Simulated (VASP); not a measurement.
# Co (P6_3/mmc) in VASP: single point with PBE

Aim: the single point of Co with PBE.

All numbers are computed with VASP 6.6.1; they aren't measurements. Logs are shortened: lines on timing, memory, paths and dates and some standing lists are left out, and cuts for length are marked.

## Step 1: The cell of the first run

The structure is hexagonal, space group P6_3/mmc (No. 194). Conventional cell: a = 2.508 Å, b = 2.508 Å, c = 4.070 Å, α = 90.00°, β = 90.00°, γ = 120.00°. Co (site symmetry -6m2) has 12 Co at 2.50 to 2.51 Å within 3.3 Å.

## Step 2: Single point, PBE, non-collinear spin, typed start

INCAR reads:

```
ALGO     = Normal         # electronic algorithm
EDIFF    = 1E-6           # SCF threshold, eV
ENCUT    = 600            # plane-wave cutoff, eV
GGA      = PE             # functional
GGA_COMPAT= False        
ISIF     = 2              # what is computed and relaxed
ISMEAR   = 0              # smearing method
LASPH    = True           # aspherical terms in the spheres
LCHARG   = False          # write CHGCAR
LMAXMIX  = 4              # l up to which the mixer works
LNONCOLLINEAR= True           # non-collinear magnetism
LORBIT   = 11             # projections on sites
LREAL    = False          # projectors in reciprocal space
LWAVE    = False          # write WAVECAR
MAGMOM   = 1.779 0 0.271 -1.779 0 0.271 # initial moments
NBANDS   = 30             # bands
NELM     = 200            # most SCF steps
PREC     = Accurate       # precision mode
SIGMA    = 0.1            # smearing width, eV
```

KPOINTS reads:

```
k-points
0
Gamma
  4 4 2
```

POSCAR reads:

```
Co
1.0
    2.5075798876      0.0000000000      0.0000000000
   -1.2537899438      2.1716278844      0.0000000000
    0.0000000000      0.0000000000      4.0699411897
Co
2
Direct
    0.3333333330      0.6666666670      0.2500000000
    0.6666666670      0.3333333330      0.7500000000
```

Potentials or basis: VASP PAW PBE potentials, release 64 (Co).

Launch:

```sh
cat potpaw_PBE.64/Co/POTCAR > POTCAR
mpirun -np 1 vasp_ncl > vasp.out
```

OUTCAR:

```text
EDIFF = 1E-6
   ENCUT = 600
   GGA = PE
   ISIF = 2
   ISMEAR = 0
   LASPH = True
   LNONCOLLINEAR = True
   LORBIT = 11
   LREAL = False
   NELM = 200
   PREC = Accurate

 ion  position               nearest neighbor table
   1  0.333  0.667  0.250-   2 2.50   2 2.50   2 2.50   2 2.50   2 2.50   2 2.50
   2  0.667  0.333  0.750-   1 2.50   1 2.50   1 2.50   1 2.50   1 2.50   1 2.50

  LATTYP: Found a hexagonal cell.
 ALAT       =     2.5075798876
 C/A-ratio  =     1.6230554447

  Lattice vectors:

 A1 = (   2.5075798876,   0.0000000000,   0.0000000000)
 A2 = (  -1.2537899438,   2.1716278844,   0.0000000000)
 A3 = (   0.0000000000,   0.0000000000,   4.0699411897)

Analysis of symmetry for initial positions (statically):
=====================================================================
 Subroutine PRICEL returns:
 Original cell was already a primitive cell.

 Routine SETGRP: Setting up the symmetry group for a
 hexagonal supercell.

 Subroutine GETGRP returns: Found 24 space group operations
 (whereof 12 operations were pure point group operations)
 out of a pool of 24 trial point group operations.

The static configuration has the point symmetry D_3d.
 The point group associated with its full space group is D_6h.

Analysis of symmetry for dynamics (positions and initial velocities):
=====================================================================
 Subroutine PRICEL returns:
 Original cell was already a primitive cell.

 Routine SETGRP: Setting up the symmetry group for a
 hexagonal supercell.

 Subroutine GETGRP returns: Found 24 space group operations
 (whereof 12 operations were pure point group operations)
 out of a pool of 24 trial point group operations.

The dynamic configuration has the point symmetry D_3d.
 The point group associated with its full space group is D_6h.

Analysis of structural, dynamic, and magnetic symmetry:
=====================================================================
 Subroutine PRICEL returns:
 Original cell was already a primitive cell.

 Routine SETGRP: Setting up the symmetry group for a
 hexagonal supercell.

 Subroutine GETGRP returns: Found  2 space group operations
 (whereof  1 operations were pure point group operations)
 out of a pool of 24 trial point group operations.

The overall configuration has the point symmetry C_1 .
 The point group associated with its full space group is C_2 .

 Subroutine INISYM returns: Found  2 space group operations
 (whereof  1 operations are pure point group operations),
 and found     1 'primitive' translations

----------------------------------------------------------------------------------------

                                     Primitive cell

  volume of cell :      22.1630

  direct lattice vectors                    reciprocal lattice vectors
     2.507579888  0.000000000  0.000000000     0.398790884  0.230242024  0.000000000
    -1.253789944  2.171627884  0.000000000     0.000000000  0.460484048  0.000000000
     0.000000000  0.000000000  4.069941190     0.000000000  0.000000000  0.245703796

  length of vectors
     2.507579888  2.507579887  4.069941190     0.460484048  0.460484048  0.245703796

  position of ions in fractional coordinates (direct lattice)
     0.333333333  0.666666667  0.250000000
     0.666666667  0.333333333  0.750000000

  ion indices of the primitive-cell ions
   primitive index   ion index
                 1           1
                 2           2

----------------------------------------------------------------------------------------

 KPOINTS: k-points

Automatic generation of k-mesh.
 Grid dimensions read from file:
 generate k-points for:    4    4    2

 Generating k-lattice:

  Cartesian coordinates                     Fractional coordinates (reciprocal lattice)
     0.099697721  0.057560506  0.000000000     0.250000000  0.000000000  0.000000000
     0.000000000  0.115121012  0.000000000     0.000000000  0.250000000  0.000000000
     0.000000000  0.000000000  0.122851898     0.000000000  0.000000000  0.500000000

  Length of vectors
     0.115121012  0.115121012  0.122851898

  Shift w.r.t. Gamma in fractional coordinates (k-lattice)
     0.000000000  0.000000000  0.000000000

 Subroutine IBZKPT returns following result:
 ===========================================

 Found     20 irreducible k-points:

 Following reciprocal coordinates:
            Coordinates               Weight
  0.000000  0.000000  0.000000      1.000000
  0.250000  0.000000  0.000000      2.000000
  0.000000  0.250000  0.000000      2.000000
 -0.250000  0.250000  0.000000      2.000000
  0.500000  0.000000  0.000000      1.000000
  0.000000  0.500000  0.000000      1.000000
[... 12 lines left out ...]
 -0.250000  0.500000  0.500000      2.000000
  0.500000  0.250000  0.500000      2.000000
   k-points           NKPTS =     20   k-points in BZ     NKDIM =     20   number of bands    NBANDS=     30
   number of dos      NEDOS =    301   number of ions     NIONS =      2
   total plane-waves  NPLWV =  14400
   dimension x,y,z NGX =    20 NGY =   20 NGZ =   36
   dimension x,y,z NGXF=    40 NGYF=   40 NGZF=   72
   ions per type =               2
   NGX,Y,Z   is equivalent  to a cutoff of  13.26, 13.26, 14.71 a.u.
   NGXF,Y,Z  is equivalent  to a cutoff of  26.52, 26.52, 29.41 a.u.
 SYSTEM =  unknown system
   PREC   = accura    normal or accurate (medium, high low for compatibility)
   ISTART =      0    job   : 0-new  1-cont  2-samecut
   ICHARG =      2    charge: 1-file 2-atom 10-const
   ISPIN  =      1    spin polarized calculation?
   LNONCOLLINEAR =      T non collinear calculations
   LSORBIT =      F    spin-orbit coupling
   LASPH  =      T    aspherical Exc in radial PAW
   ENCUT  =  600.0 eV  44.10 Ry    6.64 a.u.   5.01  5.01  8.13*2*pi/ulx,y,z
   NELM   =    200;   NELMIN=  2; NELMDL= -5     # of ELM steps
   EDIFF  = 0.1E-05   stopping-criterion for ELM
   LREAL  =      F    real-space projection
   EDIFFG = 0.1E-04   stopping-criterion for IOM
   NSW    =      0    number of steps for IOM
   IBRION =     -1    ionic relax: 0-MD 1-quasi-New 2-CG
   NFREE  =      0    steps in history (QN), initial steepest desc. (CG)
   ISIF   =      2    stress and relaxation
   ISYM   =      2    0-nonsym 1-usesym 2-fastsym
   POTIM  = 0.5000    time-step for ionic-motion
   TEBEG  =    0.0;   TEEND  =   0.0 temperature during run
   PSTRESS=    0.0 pullay stress
   NELECT =      18.0000    total number of electrons
   NUPDOWN=      -1.0000    fix difference up-down
   EMIN   =  10.00;   EMAX   =-10.00  energy-range for DOS
   EFERMI =   0.00;   METHOD = LEGACY
   ISMEAR =     0;   SIGMA  =   0.10  broadening in eV -4-tet -1-fermi 0-gaus
   EFERMI_NEDOS =   21; number of points for ismear=-14 and -15
   IALGO  =     38    algorithm
   IMIX   =      4    mixing-type and parameters
     AMIX     =   0.40;   BMIX     =  1.00
     AMIX_MAG =   1.60;   BMIX_MAG =  1.00
  volume/ion in A,a.u.               =      11.08        74.78
  Fermi-wavevector in a.u.,A,eV,Ry     =   1.527412  2.886390 31.742225  2.332988
  Thomas-Fermi vector in A             =   2.635312
   LORBIT       =     11    0 simple, 1 ext, 2 COOP (PROOUT), +10 PAW based schemes
   GGA     = PE    functional components
   LHFCALC =     F    Hartree Fock is set to
   AEXX    =    0.0000 exact exchange contribution
   IVDW    =     0    specifies the selected vdW correction
   LEPSILON=     F    determine dielectric tensor
   LRPA    =     F    only Hartree local field effects (RPA)
 Gauss-broadening in eV      SIGMA  =   0.10
  energy-cutoff  :      600.00
  volume of cell :       22.16
 maximum number of plane-waves:      1498
   NGX =  9   NGY =  9   NGZ = 17

 number of electron      17.9999999 magnetization      -0.0000000     -0.0000000     -0.0163139

 number of electron      17.9999999 magnetization       0.0000000      0.0000000      0.0030697

 number of electron      17.9999999 magnetization      -0.0000000      0.0000000      0.0004499

 number of electron      17.9999999 magnetization      -0.0000000     -0.0000000      0.0004499

 Free energy of the ion-electron system (eV)
  ---------------------------------------------------
  ext. energy  EPLUGINS =         0.00000000
  ---------------------------------------------------
  free energy    TOTEN  =       -13.70862442 eV

  energy without entropy =      -13.68447707  energy(sigma->0) =      -13.69655075

 E-fermi :   9.9814     XC(G=0): -13.2938

 val. band max:        9.9414911237   @ k =   0.0000   0.0000   0.0000
 cond. band min:       9.9977605780   @ k =   0.2500   0.2500   0.0000
 fundamental gap:      0.0562694543
 Fermi energy:         9.9813700848

 k-point     1 :       0.0000    0.0000    0.0000
  band No.  band energies     occupation
      1       1.1607      1.00000
      2       1.1611      1.00000
      3       5.3645      1.00000
      4       5.3647      1.00000
      5       8.0899      1.00000
      6       8.0899      1.00000
[... 649 lines left out ...]
     29      21.4764      0.00000
     30      21.4764      0.00000

------------------------ aborting loop because EDIFF is reached ----------------------------------------

  FORCE on cell =-STRESS in cart. coord.  units (eV):
  Direction    XX          YY          ZZ          XY          YZ          ZX
  --------------------------------------------------------------------------------------
  -------------------------------------------------------------------------------------
  Total       -2.7885153     -2.7885276     -1.6834555     -0.0000136      0.0000000      0.0000000
  in kB     -201.5836425   -201.5845360   -121.6981295     -0.0009801      0.0000000      0.0000000
  external PRESSURE =    -174.9554360 kB  Pullay stress =       0.0000000 kB

 VOLUME and BASIS-vectors are now :
 -----------------------------------------------------------------------------
  energy-cutoff  :      600.00
  volume of cell :       22.16
      direct lattice vectors                 reciprocal lattice vectors
     2.507579888  0.000000000  0.000000000     0.398790884  0.230242024  0.000000000
    -1.253789944  2.171627884  0.000000000     0.000000000  0.460484048  0.000000000
     0.000000000  0.000000000  4.069941190     0.000000000  0.000000000  0.245703796

 POSITION                                       TOTAL-FORCE (eV/Angst)
 -----------------------------------------------------------------------------------
     -0.00000      1.44775      1.01749        -0.000000      0.000002      0.000000
      1.25379      0.72388      3.05246         0.000000     -0.000002      0.000000
 -----------------------------------------------------------------------------------
    total drift:                               -0.000000      0.000000      0.000002

  FREE ENERGIE OF THE ION-ELECTRON SYSTEM (eV)
  ---------------------------------------------------
  free  energy   TOTEN  =       -13.7086244236 eV

  energy  without entropy=      -13.6844770711  energy(sigma->0) =      -13.69655075

 total charge

# of ion       s       p       d       tot
------------------------------------------
    1        0.469   0.489   7.274   8.233
    2        0.469   0.489   7.274   8.233
--------------------------------------------------
tot          0.939   0.978  14.549  16.466

 magnetization (x)

# of ion       s       p       d       tot
------------------------------------------
    1       -0.000  -0.000   0.003   0.003
    2        0.000   0.000  -0.003  -0.003
--------------------------------------------------
tot          0.000   0.000   0.000   0.000

 magnetization (y)

# of ion       s       p       d       tot
------------------------------------------
    1        0.000   0.000  -0.000  -0.000
    2       -0.000  -0.000   0.000   0.000
--------------------------------------------------
tot          0.000   0.000   0.000   0.000

 magnetization (z)

# of ion       s       p       d       tot
------------------------------------------
    1        0.000   0.000  -0.000  -0.000
    2        0.000   0.000  -0.000  -0.000
--------------------------------------------------
tot          0.000   0.000  -0.000  -0.000
```

Run time: 2.8 min. Hardware: 1 thread of Intel Xeon (Emerald Rapids), shared host; peak memory 0.21 GiB.

What came out:

```
Free energy                                           : -13.7086 eV
Pressure                                              : -17.5 GPa
Band gap on the k mesh                                : zero (bands 18 and 19 overlap by 0.91 eV)
Net moment                                            : 0.00 μB per cell
Valence electrons inside the program's atomic spheres : Co 8.23
```

Moments on the atoms (μB; x, y, z):
```
Co  0.00 0.00 0.00
Co  0.00 0.00 0.00
```

Caveat: the k points lie up to 0.77 Å⁻¹ apart, too coarse for converged energies and pressures of a metal.

The gap in the log of VASP goes by the Fermi energy; the results here count the filled bands.